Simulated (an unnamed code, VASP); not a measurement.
**Li: VASP beside the unnamed code**

The input INCAR:

```
PREC = Accurate
ENCUT = 750
EDIFF = 1E-6
ISMEAR = -1
SIGMA = 0.08
LREAL = F
LASPH = T
NELM = 120
ALGO = Normal
ISIF = 2
LWAVE = F
LCHARG = F
GGA = PS
NBANDS = 8
GGA_COMPAT = F
```

Contents of KPOINTS:

```
Automatic mesh
0
Gamma
  16 16 16
```

The input POSCAR:

```
Li
1.0
   -1.6190435635      1.6190435635      1.6190435635
    1.6190435635     -1.6190435635      1.6190435635
    1.6190435635      1.6190435635     -1.6190435635
Li
1
Direct
    0.0000000000      0.0000000000      0.0000000000
```

Input for the unnamed code:

```yaml
crystal:
  lattice:
    - [-1.6190435635, 1.6190435635, 1.6190435635]
    - [1.6190435635, -1.6190435635, 1.6190435635]
    - [1.6190435635, 1.6190435635, -1.6190435635]
  atoms:
    - { symbol: Li, position: [0.0, 0.0, 0.0] }
kpoints:
  mp_grid: { grid: [16, 16, 16] }
scf:
  occupations: { method: fermi_dirac, width: 0.08 }
hamiltonian:
  xc: pbesol
  pseudopotentials: { kind: all_electron, datasets: crystal }
output:
  forces: true
  stress: true
  eigenvalues: true
```

Change from the starting cell: volume scaled by 0.84, crystal datasets.

Alike in both runs: task single point; functional PBEsol; k mesh 16 × 16 × 16; occupations fermi-dirac, width 0.08 eV; no spin polarisation.

|  | VASP | unnamed code |
| --- | --- | --- |
| version | VASP 6.6.1 | unnamed code |
| potentials or method | VASP PAW PBE potentials, release 64 (Li_sv), cutoff 750 eV | all-electron PAW with datasets made for the crystal, scalar-relativistic |

VASP gave:

```
pressure (GPa) : 3.1
```

Question: Estimate the unnamed code's values.

Answer: Pressure (GPa): 3.2.

VASP's potentials were made for PBE, not for PBEsol. The unnamed code ran all-electron here, and VASP with PAW potentials.

Run times:

- unnamed code: 2.4 s of wall time on 1 thread of an Arm Neoverse N1, started by `dft run input.yaml --threads 1 --pin off --max-ram 2048MiB --backend cpu --events-out ev --progress --plain --runs-dir out`.

Each run was timed once on a shared host, so it is rough. A run may also have computed things that aren't shown. The unnamed code was a development build. These times show the scale of the cost.
